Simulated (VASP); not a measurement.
Write the native input for VASP 6.6.1 that does the following.

```yaml
Task: single point
Functional: PBE
Potentials_or_basis: VASP PAW PBE potentials, release 64 (Mg)
Cutoff: 520 eV
k_mesh: 2 × 2 × 1
Occupations: fermi-dirac, width 0.11 eV
Spin: no spin polarisation
Dipole_correction: no
Further_INCAR_settings: LREAL = Auto; ALGO = Normal; EDIFF = 1e-07; NBANDS = 60
```

The structure of Mg lies in POSCAR:

```
Mg
1.0
    9.6300000000      0.0000000000      0.0000000000
   -4.8150000000      8.3398250000      0.0000000000
    0.0000000000      0.0000000000     10.4260800000
Mg
36
Direct
   -0.0039014138      0.0665481590      0.0577877783
    0.1561072893      0.2854856067      0.3339126498
   -0.0360581461      0.0211755043      0.6408736553
    0.1358597654      0.2727994892      0.8203562605
    0.0135883848      0.3687967074      0.0456259687
    0.0761902259      0.5625777519      0.3054839403
   -0.0036030531      0.3408105086      0.5566329819
    0.1056736488      0.6053244523      0.7937786781
    0.0574604472      0.7249312785      0.0638399092
    0.0718799520      0.9468544004      0.3358213250
    0.0181178493      0.7162980039      0.5143927536
    0.1242281405      0.9051748688      0.8450539417
    0.2713352833      0.0726394139      0.0854299986
    0.4357853031      0.2302206581      0.3136749382
    0.2473767221      0.0753972655      0.5621384068
    0.4608667890      0.2248488428      0.7940184614
    0.4025073121      0.3711828486      0.0344616577
    0.4474415526      0.5777699172      0.2982712582
    0.3388930812      0.4280665362      0.5698786121
    0.4488727991      0.5794486095      0.7997828522
    0.3525123195      0.6686591145      0.0621614260
    0.3700956731      0.9463388021      0.3278029710
    0.3238796907      0.7200750615      0.5560958673
    0.4150113847      0.9106665907      0.8344363366
    0.5911879607      0.0155638757      0.0336463944
    0.7440878301      0.2009274775      0.3217028835
    0.5848325627      0.0461760289      0.5672505870
    0.8033756185      0.2902818704      0.8105155533
    0.7174287341      0.3973704484      0.0676188942
    0.8291622651      0.6396537098      0.2904351396
    0.7209543648      0.4065193214      0.4842663782
    0.7598040213      0.5941251765      0.7576001719
    0.7189691615      0.7049788215      0.0189428817
    0.6999981667      0.8986879221      0.2516286083
    0.6831812093      0.6975566034      0.5116975891
    0.7857654242      0.9451757081      0.8493220846
```

One way to write it, as run:

INCAR

```
SYSTEM = Mg
PREC     = Accurate       ! precision mode
ENCUT    = 520            ! plane-wave cutoff, eV
EDIFF    = 1E-7           ! SCF threshold, eV
ISMEAR   = -1             ! smearing method
SIGMA    = 0.11           ! smearing width, eV
LREAL    = Auto         
LASPH    = .True.         ! aspherical terms in the spheres
NELM     = 60             ! most SCF steps
ALGO     = Normal         ! electronic algorithm
ISIF     = 2              ! what is computed and relaxed
LWAVE    = .False.        ! write WAVECAR
LCHARG   = .False.        ! write CHGCAR
GGA      = PE             ! functional
NBANDS   = 60             ! bands
```

KPOINTS

```
regular mesh
0
Gamma
  2 2 1
  0 0 0
```

Potentials or basis: VASP PAW PBE potentials, release 64 (Mg).

Launch:

```bash
$ cat potpaw_PBE.64/Mg/POTCAR > POTCAR
$ mpirun -np 1 vasp_std > vasp.out
```

It gave:

```
Pressure               : 3.1 GPa
Largest force          : 2.183 eV/Å
Band gap on the k mesh : zero (bands 36 and 37 overlap by 0.47 eV)
```

Caveat: the k points lie up to 0.60 Å⁻¹ apart; forces of over 1 eV/Å act on the atoms, so gaps and moduli don't describe the material at rest.

It took 9.2 min on 1 thread of AMD EPYC 7R43 64-Core Processor (Zen 3) (shared host), peak memory 0.75 GiB.
